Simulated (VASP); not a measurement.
# Zr (R-3m) in VASP: single point with PBE

Aim: the single point of Zr with PBE.

Everything below comes from runs of VASP 6.6.1. Logs are shortened: lines on timing, memory, paths and dates and some standing lists are left out, and cuts for length are marked.

### Step 1. The cell of the first run

The structure is trigonal, space group R-3m (No. 166). The conventional cell has a = 3.030 Å, b = 3.030 Å, c = 41.203 Å, α = 90.00°, β = 90.00°, γ = 120.00°. Within 2.3 Å of Zr (site symmetry 3m) lie 3 Zr at 1.75 Å. Zr (site symmetry 3m) has 3 Zr at 1.75 Å within 2.3 Å.

### Step 2. Single point, PBE

INCAR

```
ALGO     = Normal         # electronic algorithm
EDIFF    = 1E-6           # SCF threshold, eV
ENCUT    = 500            # plane-wave cutoff, eV
GGA      = PE             # functional
GGA_COMPAT= F            
ISIF     = 2              # what is computed and relaxed
ISMEAR   = 0              # smearing method
KPAR     = 8            
LASPH    = T              # aspherical terms in the spheres
LCHARG   = F              # write CHGCAR
LREAL    = F              # projectors in reciprocal space
LWAVE    = F              # write WAVECAR
NBANDS   = 32             # bands
NELM     = 120            # most SCF steps
PREC     = Accurate       # precision mode
SIGMA    = 0.1            # smearing width, eV
```

KPOINTS

```
k-points
0
Gamma
  6 6 6
```

POSCAR

```
Zr
1.0
    1.5151046372      0.8747460701     13.7344911530
   -1.5151046372      0.8747460701     13.7344911530
    0.0000000000     -1.7494921402     13.7344911530
Zr
4
Direct
    0.0500000000      0.0500000000      0.0500000000
    0.9500000000      0.9500000000      0.9500000000
    0.2830000000      0.2830000000      0.2830000000
    0.7170000000      0.7170000000      0.7170000000
```

Potentials or basis: VASP PAW PBE potentials, release 64 (Zr_sv).

Run with:

```sh
> cat potpaw_PBE.64/Zr_sv/POTCAR > POTCAR
> mpirun -np 8 vasp_std > vasp.out
```

OUTCAR:

```text
EDIFF = 1E-6
   ENCUT = 500
   GGA = PE
   ISIF = 2
   ISMEAR = 0
   LASPH = T
   LREAL = F
   NELM = 120
   PREC = Accurate

 ion  position               nearest neighbor table
   1  0.050  0.050  0.050-   4 1.75   4 1.75   4 1.75   4 3.50   4 3.50   4 3.50
   2  0.950  0.950  0.950-   3 1.75   3 1.75   3 1.75   3 3.50   3 3.50   3 3.50
   3  0.283  0.283  0.283-   2 1.75   2 1.75   2 1.75   2 3.50   2 3.50   2 3.50
   4  0.717  0.717  0.717-   1 1.75   1 1.75   1 1.75   1 3.50   1 3.50   1 3.50

 -----------------------------------------------------------------------------
|                                                                             |
|           W    W    AA    RRRRR   N    N  II  N    N   GGGG   !!!           |
|           W    W   A  A   R    R  NN   N  II  NN   N  G    G  !!!           |
|           W    W  A    A  R    R  N N  N  II  N N  N  G       !!!           |
|           W WW W  AAAAAA  RRRRR   N  N N  II  N  N N  G  GGG   !            |
|           WW  WW  A    A  R   R   N   NN  II  N   NN  G    G                |
|           W    W  A    A  R    R  N    N  II  N    N   GGGG   !!!           |
|                                                                             |
|     The distance between some ions is very small. Please check the          |
|     nearest-neighbor list in the OUTCAR file.                               |
|     I HOPE YOU KNOW WHAT YOU ARE DOING!                                     |
|                                                                             |
 -----------------------------------------------------------------------------

  LATTYP: Found a trigonal (rhomboedric) cell.
 ALAT       =    13.8454674887
 COS(alpha) =     0.9760503042

  Lattice vectors:

 A1 = (   1.5151046372,   0.8747460701,  13.7344911530)
 A2 = (  -1.5151046372,   0.8747460701,  13.7344911530)
 A3 = (   0.0000000000,  -1.7494921402,  13.7344911530)

Analysis of symmetry for initial positions (statically):
=====================================================================
 Subroutine PRICEL returns:
 Original cell was already a primitive cell.

 Routine SETGRP: Setting up the symmetry group for a
 trigonal (rhombohedral) supercell.

 Subroutine GETGRP returns: Found 12 space group operations
 (whereof 12 operations were pure point group operations)
 out of a pool of 12 trial point group operations.

The static configuration has the point symmetry D_3d.

Analysis of symmetry for dynamics (positions and initial velocities):
=====================================================================
 Subroutine PRICEL returns:
 Original cell was already a primitive cell.

 Routine SETGRP: Setting up the symmetry group for a
 trigonal (rhombohedral) supercell.

 Subroutine GETGRP returns: Found 12 space group operations
 (whereof 12 operations were pure point group operations)
 out of a pool of 12 trial point group operations.

The dynamic configuration has the point symmetry D_3d.

 Subroutine INISYM returns: Found 12 space group operations
 (whereof 12 operations are pure point group operations),
 and found     1 'primitive' translations

----------------------------------------------------------------------------------------

                                     Primitive cell

  volume of cell :     109.2165

  direct lattice vectors                    reciprocal lattice vectors
     1.515104637  0.874746070 13.734491153     0.330010210  0.190531484  0.024269799
    -1.515104637  0.874746070 13.734491153    -0.330010210  0.190531484  0.024269799
     0.000000000 -1.749492140 13.734491153     0.000000000 -0.381062968  0.024269799

  length of vectors
    13.845467489 13.845467489 13.845467489     0.381835054  0.381835054  0.381835054

  position of ions in fractional coordinates (direct lattice)
     0.050000000  0.050000000  0.050000000
     0.950000000  0.950000000  0.950000000
     0.283000000  0.283000000  0.283000000
     0.717000000  0.717000000  0.717000000

  ion indices of the primitive-cell ions
   primitive index   ion index
                 1           1
                 2           2
                 3           3
                 4           4

----------------------------------------------------------------------------------------

 KPOINTS: k-points

Automatic generation of k-mesh.
 Grid dimensions read from file:
 generate k-points for:    6    6    6

 Generating k-lattice:

  Cartesian coordinates                     Fractional coordinates (reciprocal lattice)
     0.055001702  0.031755247  0.004044966     0.166666667  0.000000000  0.000000000
    -0.055001702  0.031755247  0.004044966     0.000000000  0.166666667  0.000000000
     0.000000000 -0.063510495  0.004044966     0.000000000  0.000000000  0.166666667

  Length of vectors
     0.063639176  0.063639176  0.063639176

  Shift w.r.t. Gamma in fractional coordinates (k-lattice)
     0.000000000  0.000000000  0.000000000

 Subroutine IBZKPT returns following result:
 ===========================================

 Found     32 irreducible k-points:

 Following reciprocal coordinates:
            Coordinates               Weight
  0.000000  0.000000  0.000000      1.000000
  0.166667  0.000000  0.000000      6.000000
  0.333333  0.000000 -0.000000      6.000000
  0.500000 -0.000000  0.000000      3.000000
  0.166667  0.166667  0.000000      6.000000
  0.333333  0.166667  0.000000     12.000000
[... 16 lines left out ...]
  0.500000  0.500000  0.166667      6.000000
 -0.333333  0.500000  0.166667     12.000000
 [... further k-points ...]
   k-points           NKPTS =     32   k-points in BZ     NKDIM =     32   number of bands    NBANDS=     32
   number of dos      NEDOS =    301   number of ions     NIONS =      4
   total plane-waves  NPLWV = ******
   dimension x,y,z NGX =   108 NGY =  108 NGZ =  108
   dimension x,y,z NGXF=   216 NGYF=  216 NGZF=  216
   ions per type =               4
   NGX,Y,Z   is equivalent  to a cutoff of  12.97, 12.97, 12.97 a.u.
   NGXF,Y,Z  is equivalent  to a cutoff of  25.94, 25.94, 25.94 a.u.
 SYSTEM =  unknown system
   PREC   = accura    normal or accurate (medium, high low for compatibility)
   ISTART =      0    job   : 0-new  1-cont  2-samecut
   ICHARG =      2    charge: 1-file 2-atom 10-const
   ISPIN  =      1    spin polarized calculation?
   LNONCOLLINEAR =      F non collinear calculations
   LSORBIT =      F    spin-orbit coupling
   LASPH  =      T    aspherical Exc in radial PAW
   ENCUT  =  500.0 eV  36.75 Ry    6.06 a.u.  25.24 25.24 25.24*2*pi/ulx,y,z
   NELM   =    120;   NELMIN=  2; NELMDL= -5     # of ELM steps
   EDIFF  = 0.1E-05   stopping-criterion for ELM
   LREAL  =      F    real-space projection
   EDIFFG = 0.1E-04   stopping-criterion for IOM
   NSW    =      0    number of steps for IOM
   IBRION =     -1    ionic relax: 0-MD 1-quasi-New 2-CG
   NFREE  =      0    steps in history (QN), initial steepest desc. (CG)
   ISIF   =      2    stress and relaxation
   ISYM   =      2    0-nonsym 1-usesym 2-fastsym
   POTIM  = 0.5000    time-step for ionic-motion
   TEBEG  =    0.0;   TEEND  =   0.0 temperature during run
   PSTRESS=    0.0 pullay stress
   NELECT =      48.0000    total number of electrons
   NUPDOWN=      -1.0000    fix difference up-down
   EMIN   =  10.00;   EMAX   =-10.00  energy-range for DOS
   EFERMI =   0.00;   METHOD = LEGACY
   ISMEAR =     0;   SIGMA  =   0.10  broadening in eV -4-tet -1-fermi 0-gaus
   EFERMI_NEDOS =   21; number of points for ismear=-14 and -15
   IALGO  =     38    algorithm
   IMIX   =      4    mixing-type and parameters
     AMIX     =   0.40;   BMIX     =  1.00
     AMIX_MAG =   1.60;   BMIX_MAG =  1.00
  volume/ion in A,a.u.               =      27.30       184.26
  Fermi-wavevector in a.u.,A,eV,Ry     =   1.244684  2.352112 21.078665  1.549238
  Thomas-Fermi vector in A             =   2.378940
   LORBIT       =      0    0 simple, 1 ext, 2 COOP (PROOUT), +10 PAW based schemes
   GGA     = PE    functional components
   LHFCALC =     F    Hartree Fock is set to
   AEXX    =    0.0000 exact exchange contribution
   IVDW    =     0    specifies the selected vdW correction
   LEPSILON=     F    determine dielectric tensor
   LRPA    =     F    only Hartree local field effects (RPA)
 non-spin polarized calculation
 Gauss-broadening in eV      SIGMA  =   0.10
  energy-cutoff  :      500.00
  volume of cell :      109.22
 maximum number of plane-waves:      2835
 NGX is ok and might be reduce to   108

 number of electron      48.0000000 magnetization

 Free energy of the ion-electron system (eV)
  ---------------------------------------------------
  ext. energy  EPLUGINS =         0.00000000
  ---------------------------------------------------
  free energy    TOTEN  =        31.64042513 eV

  energy without entropy =       31.68495223  energy(sigma->0) =       31.66268868

 E-fermi :   5.3221     XC(G=0):  -7.6976

 val. band max:        5.3159435811   @ k =   0.0000   0.0000   0.0000
 cond. band min:       5.3289964866   @ k =   0.1667   0.1667   0.1667
 fundamental gap:      0.0130529055
 Fermi energy:         5.3221420253

 k-point     1 :       0.0000    0.0000    0.0000
  band No.  band energies     occupation
      1     -49.1144      2.00000
      2     -49.1139      2.00000
      3     -36.5695      2.00000
      4     -36.5692      2.00000
      5     -29.2636      2.00000
      6     -29.2636      2.00000
[... 24 lines left out ...]
     31      11.9778      0.00000
     32      12.2351      0.00000

 k-point     2 :       0.1667    0.0000    0.0000
  band No.  band energies     occupation
      1     -48.7226      2.00000
      2     -48.7221      2.00000
      3     -38.5001      2.00000
      4     -38.4998      2.00000
      5     -29.6075      2.00000
      6     -29.6072      2.00000
[... 24 lines left out ...]
     31      10.2288      0.00000
     32      11.0694      0.00000
[... 733 lines left out ...]
     31      10.9760      0.00000
     32      11.3093      0.00000

 k-point    24 :      -0.3333    0.5000    0.1667
  band No.  band energies     occupation
      1     -46.6284      2.00000
      2     -46.6280      2.00000
      3     -43.2737      2.00000
      4     -43.2734      2.00000
      5     -30.8819      2.00000
      6     -30.8816      2.00000
[... 24 lines left out ...]
     31      11.8616      0.00000
     32      12.1501      0.00000

 [... further k-points ...]

------------------------ aborting loop because EDIFF is reached ----------------------------------------

  FORCE on cell =-STRESS in cart. coord.  units (eV):
  Direction    XX          YY          ZZ          XY          YZ          ZX
  --------------------------------------------------------------------------------------
  -------------------------------------------------------------------------------------
  Total      225.0316477    225.0316477     -1.6008226      0.0000000      0.0000000      0.0000000
  in kB     3301.1535893   3301.1535890    -23.4836359      0.0000000      0.0000000      0.0000000
  external PRESSURE =    2192.9411808 kB  Pullay stress =       0.0000000 kB

 VOLUME and BASIS-vectors are now :
 -----------------------------------------------------------------------------
  energy-cutoff  :      500.00
  volume of cell :      109.22
      direct lattice vectors                 reciprocal lattice vectors
     1.515104637  0.874746070 13.734491153     0.330010210  0.190531484  0.024269799
    -1.515104637  0.874746070 13.734491153    -0.330010210  0.190531484  0.024269799
     0.000000000 -1.749492140 13.734491153     0.000000000 -0.381062968  0.024269799

 POSITION                                       TOTAL-FORCE (eV/Angst)
 -----------------------------------------------------------------------------------
      0.00000      0.00000      2.06017         0.000000     -0.000000     -1.789598
      0.00000      0.00000     39.14330         0.000000      0.000000      1.789598
      0.00000      0.00000     11.66058         0.000000     -0.000000     -1.401625
      0.00000      0.00000     29.54289         0.000000      0.000000      1.401625
 -----------------------------------------------------------------------------------
    total drift:                               -0.000000     -0.000000     -0.000000

  FREE ENERGIE OF THE ION-ELECTRON SYSTEM (eV)
  ---------------------------------------------------
  free  energy   TOTEN  =        31.6404251259 eV

  energy  without entropy=       31.6849522299  energy(sigma->0) =       31.66268868
```

Run time: 12 min. Hardware: 8 MPI ranks of Intel Xeon Platinum 8259CL at 2.50GHz (Skylake/Cascade Lake), shared host; peak memory 1.9 GiB.

Results:

```yaml
Free_energy: 31.6404 eV
Pressure: 219.3 GPa
Largest_force: 1.790 eV/Å
Band_gap_on_the_k_mesh: zero (bands 24 and 25 overlap by 1.39 eV)
```

Forces on the atoms (eV/Å):
```
Zr   0.000  0.000 -1.790
Zr   0.000  0.000  1.790
Zr   0.000  0.000 -1.402
Zr   0.000  0.000  1.402
```

Stress tensor (GPa, compression positive):
```
330.12   0.00   0.00
  0.00 330.12   0.00
  0.00   0.00  -2.35
```

Levels at points of the mesh, in eV from the Fermi level:
```csv
k point,band 22,band 23,band 24,band 25,band 26,band 27
"(0.00, 0.00, 0.00)",-1.95,-1.35,-1.31,-0.01,2.71,3.57
"(0.50, 0.00, 0.00)",-3.01,-2.61,-2.39,-0.66,0.02,2.85
"(0.50, 0.50, 0.00)",-3.01,-2.61,-2.39,-0.66,0.02,2.86
"(0.50, 0.50, 0.50)",-1.95,-1.35,-1.31,0.05,2.25,4.75
```

Caveat: the k points lie up to 0.40 Å⁻¹ apart, too coarse for converged energies and pressures of a metal; atoms lie so close that the PAW spheres overlap strongly, which falsifies energies and pressures; forces of over 1 eV/Å act on the atoms, so gaps and moduli don't describe the material at rest.
